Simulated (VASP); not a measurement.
# Zn (Fd-3m) in VASP: a series of runs

Zn is run at these levels: PBE; tasks: single point, relaxation of cell and atoms.

Everything below comes from runs of VASP 6.6.1. Logs are shortened: lines on timing, memory, paths and dates and some standing lists are left out, and cuts for length are marked.

### 1 The cell of the first run

It takes space group Fd-3m (No. 227, cubic). Conventional cell: a = 5.825 Å, b = 5.825 Å, c = 5.825 Å, α = 90.00°, β = 90.00°, γ = 90.00°. Zn (site symmetry -43m) has 4 Zn at 2.52 Å within 3.3 Å.

This isn't the form of Zn at room conditions, which is hcp.

### 2 Single point, PBE

Contents of INCAR:

```
SYSTEM = Zn
ALGO = Normal
EDIFF = 1E-7
ENCUT = 520
GGA = PE
ISIF = 2
ISMEAR = -1
LASPH = .True.
LCHARG = .True.
LELF = .True.
LREAL = .False.
LVHAR = .True.
LWAVE = .False.
NBANDS = 19
NELM = 100
PREC = Accurate
SIGMA = 0.1
```

Contents of KPOINTS:

```
k-points
0
Gamma
  15 15 15
  0 0 0
```

Contents of POSCAR:

```
Zn
1.0
    0.0000000000      2.9124103826      2.9124103826
    2.9124103826      0.0000000000      2.9124103826
    2.9124103826      2.9124103826      0.0000000000
Zn
2
Direct
    0.0000000000      0.0000000000      0.0000000000
    0.2500000000      0.2500000000      0.2500000000
```

Potentials or basis: VASP PAW PBE potentials, release 64 (Zn).

Started as:

```
cat potpaw_PBE.64/Zn/POTCAR > POTCAR
mpirun -np 1 vasp_std > vasp.out
```

OUTCAR:

```text
SYSTEM = Zn
   EDIFF = 1E-7
   ENCUT = 520
   GGA = PE
   ISIF = 2
   ISMEAR = -1
   LASPH = .True.
   LREAL = .False.
   NELM = 100
   PREC = Accurate

 ion  position               nearest neighbor table
   1  0.000  0.000  0.000-   2 2.52   2 2.52   2 2.52   2 2.52
   2  0.250  0.250  0.250-   1 2.52   1 2.52   1 2.52   1 2.52

  LATTYP: Found a face centered cubic cell.
 ALAT       =     5.8248207652

  Lattice vectors:

 A1 = (   0.0000000000,   2.9124103826,   2.9124103826)
 A2 = (   2.9124103826,   0.0000000000,   2.9124103826)
 A3 = (   2.9124103826,   2.9124103826,   0.0000000000)

Analysis of symmetry for initial positions (statically):
=====================================================================
 Subroutine PRICEL returns:
 Original cell was already a primitive cell.

 Routine SETGRP: Setting up the symmetry group for a
 face centered cubic supercell.

 Subroutine GETGRP returns: Found 48 space group operations
 (whereof 24 operations were pure point group operations)
 out of a pool of 48 trial point group operations.

The static configuration has the point symmetry T_d .
 The point group associated with its full space group is O_h .

Analysis of symmetry for dynamics (positions and initial velocities):
=====================================================================
 Subroutine PRICEL returns:
 Original cell was already a primitive cell.

 Routine SETGRP: Setting up the symmetry group for a
 face centered cubic supercell.

 Subroutine GETGRP returns: Found 48 space group operations
 (whereof 24 operations were pure point group operations)
 out of a pool of 48 trial point group operations.

The dynamic configuration has the point symmetry T_d .
 The point group associated with its full space group is O_h .

 Subroutine INISYM returns: Found 48 space group operations
 (whereof 24 operations are pure point group operations),
 and found     1 'primitive' translations

----------------------------------------------------------------------------------------

                                     Primitive cell

  volume of cell :      49.4069

  direct lattice vectors                    reciprocal lattice vectors
     0.000000000  2.912410383  2.912410383    -0.171679102  0.171679102  0.171679102
     2.912410383  0.000000000  2.912410383     0.171679102 -0.171679102  0.171679102
     2.912410383  2.912410383  0.000000000     0.171679102  0.171679102 -0.171679102
[... 80 lines left out ...]
   LSORBIT =      F    spin-orbit coupling
   LASPH  =      T    aspherical Exc in radial PAW
   ENCUT  =  520.0 eV  38.22 Ry    6.18 a.u.   7.66  7.66  7.66*2*pi/ulx,y,z
   NELM   =    100;   NELMIN=  2; NELMDL= -5     # of ELM steps
   EDIFF  = 0.1E-06   stopping-criterion for ELM
   LREAL  =      F    real-space projection
   EDIFFG = 0.1E-05   stopping-criterion for IOM
   NSW    =      0    number of steps for IOM
   IBRION =     -1    ionic relax: 0-MD 1-quasi-New 2-CG
   NFREE  =      0    steps in history (QN), initial steepest desc. (CG)
   ISIF   =      2    stress and relaxation
   ISYM   =      2    0-nonsym 1-usesym 2-fastsym
   POTIM  = 0.5000    time-step for ionic-motion
   TEBEG  =    0.0;   TEEND  =   0.0 temperature during run
   PSTRESS=    0.0 pullay stress
   NELECT =      24.0000    total number of electrons
   NUPDOWN=      -1.0000    fix difference up-down
   EMIN   =  10.00;   EMAX   =-10.00  energy-range for DOS
   EFERMI =   0.00;   METHOD = LEGACY
   ISMEAR =    -1;   SIGMA  =   0.10  broadening in eV -4-tet -1-fermi 0-gaus
   EFERMI_NEDOS =   21; number of points for ismear=-14 and -15
   IALGO  =     38    algorithm
   IMIX   =      4    mixing-type and parameters
     AMIX     =   0.40;   BMIX     =  1.00
     AMIX_MAG =   1.60;   BMIX_MAG =  1.00
  volume/ion in A,a.u.               =      24.70       166.71
  Fermi-wavevector in a.u.,A,eV,Ry     =   1.286913  2.431914 22.533238  1.656146
  Thomas-Fermi vector in A             =   2.418959
   LORBIT       =      0    0 simple, 1 ext, 2 COOP (PROOUT), +10 PAW based schemes
   GGA     = PE    functional components
   LHFCALC =     F    Hartree Fock is set to
   AEXX    =    0.0000 exact exchange contribution
   IVDW    =     0    specifies the selected vdW correction
   LEPSILON=     F    determine dielectric tensor
   LRPA    =     F    only Hartree local field effects (RPA)
 non-spin polarized calculation
  energy-cutoff  :      520.00
  volume of cell :       49.41
 maximum number of plane-waves:      1363
   NGX = 15   NGY = 15   NGZ = 15

 number of electron      24.0000009 magnetization

 Free energy of the ion-electron system (eV)
  ---------------------------------------------------
  ext. energy  EPLUGINS =         0.00000000
  ---------------------------------------------------
  free energy    TOTEN  =        -1.29615198 eV

  energy without entropy =       -1.26588961  energy(sigma->0) =       -1.28102080

 E-fermi :   0.2703     XC(G=0):  -8.9419

 val. band max:        0.2663634840   @ k =  -0.4000   0.4000   0.1333
 cond. band min:       0.3255796607   @ k =  -0.4000   0.3333   0.1333
 fundamental gap:      0.0592161766
 Fermi energy:         0.2703144395

 k-point     1 :       0.0000    0.0000    0.0000
  band No.  band energies     occupation
      1      -7.2483      2.00000
      2      -7.2442      2.00000
      3      -7.2442      2.00000
      4      -7.2442      2.00000
      5      -7.2044      2.00000
      6      -7.2044      2.00000
[... 505 lines left out ...]
      6      -6.9708      2.00000
[... 11 lines left out ...]
     18       9.2087      0.00000
     19      10.9866      0.00000

 [... further k-points ...]

------------------------ aborting loop because EDIFF is reached ----------------------------------------

  FORCE on cell =-STRESS in cart. coord.  units (eV):
  Direction    XX          YY          ZZ          XY          YZ          ZX
  --------------------------------------------------------------------------------------
  -------------------------------------------------------------------------------------
  Total        0.0520494      0.0520494      0.0520494     -0.0000000      0.0000000      0.0000000
  in kB        1.6878677      1.6878677      1.6878677     -0.0000000      0.0000000      0.0000000
  external PRESSURE =       1.6878677 kB  Pullay stress =       0.0000000 kB

 VOLUME and BASIS-vectors are now :
 -----------------------------------------------------------------------------
  energy-cutoff  :      520.00
  volume of cell :       49.41
      direct lattice vectors                 reciprocal lattice vectors
     0.000000000  2.912410383  2.912410383    -0.171679102  0.171679102  0.171679102
     2.912410383  0.000000000  2.912410383     0.171679102 -0.171679102  0.171679102
     2.912410383  2.912410383  0.000000000     0.171679102  0.171679102 -0.171679102

 POSITION                                       TOTAL-FORCE (eV/Angst)
 -----------------------------------------------------------------------------------
      0.00000      0.00000      0.00000         0.000000      0.000000      0.000000
      1.45621      1.45621      1.45621        -0.000000     -0.000000     -0.000000
 -----------------------------------------------------------------------------------
    total drift:                               -0.000000      0.000000      0.000000

  FREE ENERGIE OF THE ION-ELECTRON SYSTEM (eV)
  ---------------------------------------------------
  free  energy   TOTEN  =        -1.2961519831 eV

  energy  without entropy=       -1.2658896098  energy(sigma->0) =       -1.28102080
```

OSZICAR:

```text
N       E                     dE             d eps       ncg     rms          rms(c)
DAV:   1     0.118249607261E+03    0.11825E+03   -0.12363E+04  4560   0.170E+03
DAV:   2     0.473785376357E+01   -0.11351E+03   -0.11079E+03  4583   0.287E+02
DAV:   3    -0.135058471859E+01   -0.60884E+01   -0.60698E+01  5074   0.738E+01
DAV:   4    -0.139911705522E+01   -0.48532E-01   -0.48523E-01  5073   0.730E+00
DAV:   5    -0.139920278713E+01   -0.85732E-04   -0.85731E-04  4940   0.264E-01    0.224E+00
DAV:   6    -0.130056560431E+01    0.98637E-01   -0.46130E-01  5466   0.121E+01    0.169E+00
DAV:   7    -0.129743894631E+01    0.31267E-02   -0.16611E-02  4946   0.182E+00    0.847E-01
DAV:   8    -0.129609050125E+01    0.13484E-02   -0.27752E-03  4926   0.434E-01    0.418E-02
DAV:   9    -0.129614854628E+01   -0.58045E-04   -0.16550E-04  5123   0.108E-01    0.380E-02
DAV:  10    -0.129615264179E+01   -0.40955E-05   -0.22559E-05  4859   0.388E-02    0.448E-03
DAV:  11    -0.129615230017E+01    0.34162E-06   -0.28333E-07  4484   0.664E-03    0.350E-03
DAV:  12    -0.129615198302E+01    0.31715E-06   -0.29061E-07  4117   0.266E-03    0.681E-04
DAV:  13    -0.129615198307E+01   -0.47748E-10   -0.33199E-09  2619   0.430E-04
   1 F= -.12961520E+01 E0= -.12810208E+01  d E =-.302624E-01
```

Run time: 2.5 min. Hardware: 1 thread of AMD EPYC 7R43 (Zen 3), shared host; peak memory 0.19 GiB.

Results:

```
Free energy            : -1.2962 eV
Pressure               : 0.2 GPa
Band gap on the k mesh : zero (bands 12 and 13 overlap by 5.84 eV)
```

### 3 Relaxation of cell and atoms, PBE

This run uses another cell than the first one, of 19.90 Å³/atom.

Contents of INCAR:

```
SYSTEM = Zn
PREC = Accurate
ENCUT = 600
EDIFF = 1E-6
ISMEAR = -1
SIGMA = 0.1
LREAL = .FALSE.
LASPH = .TRUE.
NELM = 60
ALGO = Normal
ISIF = 3
LWAVE = .FALSE.
LCHARG = .FALSE.
GGA = PE
IBRION = 2
NSW = 80
EDIFFG = -0.01
```

Contents of KPOINTS:

```
Automatic mesh
0
G
  15 15 15
  0 0 0
```

Contents of POSCAR:

```
Zn
1.0
    0.0000000000      2.7100000000      2.7100000000
    2.7100000000      0.0000000000      2.7100000000
    2.7100000000      2.7100000000      0.0000000000
Zn
2
Direct
    0.0000000000      0.0000000000      0.0000000000
    0.2500000000      0.2500000000      0.2500000000
```

Potentials or basis: VASP PAW PBE potentials, release 64 (Zn).

Started as:

```
cat potpaw_PBE.64/Zn/POTCAR > POTCAR
mpirun -np 1 vasp_std > vasp.out
```

It took 7.5 min on 1 thread of AMD EPYC 7R43 (Zen 3), shared host; peak memory 0.2 GiB.

The run converged. Its results:

```yaml
Free_energy: -1.2944 eV
Relaxed_volume: 24.79 Å³/atom
Relaxed_cell: a = 4.124 Å, b = 4.124 Å, c = 4.124 Å, α = 60.00°, β = 60.00°, γ = 60.00°
Space_group_after_relaxing_to_0.1_Å: Fd-3m (No. 227)
Energy_gained_by_relaxing: 125.5 meV/atom
Ionic_steps: 6
Pressure_after_relaxing: 0.0 GPa
Band_gap_on_the_k_mesh: zero (bands 12 and 13 overlap by 5.82 eV)
```

The path:
```
step  energy change (eV)  largest force (eV/Å)  pressure (GPa)  volume (Å³)
   1              0.0000                0.0000           10.27        39.81
   2             -0.2434                0.0000            1.30        47.62
   3             -0.2454                0.0000           -0.98        51.62
   4             -0.2510                0.0000           -0.09        49.80
   5             -0.2510                0.0000            0.09        49.59
   6             -0.2510                0.0000            0.03        49.59
```

Final structure:
```yaml
crystal:
  lattice:
    - [0.00000, 2.91593, 2.91593]
    - [2.91593, 0.00000, 2.91593]
    - [2.91593, 2.91593, 0.00000]
  atoms:
    - { symbol: Zn, position: [0.00000, 0.00000, 0.00000] }
    - { symbol: Zn, position: [0.25000, 0.25000, 0.25000] }
```

Levels at points of the mesh, in eV from the Fermi level:
```tsv
k point	band 8	band 9	band 10	band 11	band 12	band 13	band 14	band 15	band 16
(0.00, 0.00, 0.00)	-6.93	-6.93	-6.73	-6.73	5.17	5.17	5.17	6.65	6.65
```

Caveat: the volume moved by over 15 % at a fixed basis, so the end points are rough.

The gap in the log of VASP goes by the Fermi energy; the results here count the filled bands.